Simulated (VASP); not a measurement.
Wanted: the native input for a VASP 6.6.1 run.

```yaml
Task: single point
Functional: PBE
Potentials_or_basis: VASP PAW PBE potentials, release 64 (Nb_sv)
Cutoff: 520 eV
k_mesh: 11 × 11 × 11
Occupations: fermi-dirac, width 0.08 eV
Spin: no spin polarisation
Dipole_correction: no
k_mesh_for_the_DOS: 17 × 17 × 17
Occupations_for_the_DOS: tetrahedron
Further_INCAR_settings: ALGO = Normal; EDIFF = 1e-07
```

Crystal: Nb.

```
CELL_PARAMETERS angstrom
0.00000 2.95632 2.95632
2.95632 0.00000 2.95632
2.95632 2.95632 0.00000
ATOMIC_POSITIONS crystal
Nb 0.00000 0.00000 0.00000
Nb 0.25000 0.25000 0.25000
```

This isn't the form of Nb at room conditions, which is bcc.

The input as run:

POSCAR

```
Nb
1.0
    0.0000000000      2.9563226422      2.9563226422
    2.9563226422      0.0000000000      2.9563226422
    2.9563226422      2.9563226422      0.0000000000
Nb
2
Direct
    0.0000000000      0.0000000000      0.0000000000
    0.2500000000      0.2500000000      0.2500000000
```

INCAR.step1

```
PREC = Accurate
ENCUT = 520
EDIFF = 1E-7
ISMEAR = -1
SIGMA = 0.08
LREAL = False
LASPH = True
NELM = 100
ALGO = Normal
ISIF = 2
LWAVE = False
LCHARG = True
LMAXMIX = 4
GGA = PE
NBANDS = 20
```

KPOINTS.step1

```
regular mesh
0
Gamma
  11 11 11
```

INCAR.step2

```
PREC = Accurate
ENCUT = 520
EDIFF = 1E-7
ISMEAR = -5
SIGMA = 0.08
LREAL = False
LASPH = True
NELM = 100
ALGO = Normal
ISIF = 2
LWAVE = False
LCHARG = False
LMAXMIX = 4
GGA = PE
LORBIT = 10
NEDOS = 1001
ICHARG = 11
```

KPOINTS.step2

```
regular mesh
0
Gamma
  17 17 17
```

Potentials or basis: VASP PAW PBE potentials, release 64 (Nb_sv).

Command:

```sh
$ cat potpaw_PBE.64/Nb_sv/POTCAR > POTCAR
$ cp INCAR.step1 INCAR
$ cp KPOINTS.step1 KPOINTS
$ mpirun -np 1 vasp_std > vasp.out
$ cp INCAR.step2 INCAR
$ cp KPOINTS.step2 KPOINTS
$ mpirun -np 1 vasp_std > vasp.out
```

It gave:

The valence electrons inside the program's atomic spheres are Nb 10.97.

Wall time 3.4 min on 1 thread of Intel Xeon 8259CL (shared host), peak memory 0.25 GiB.
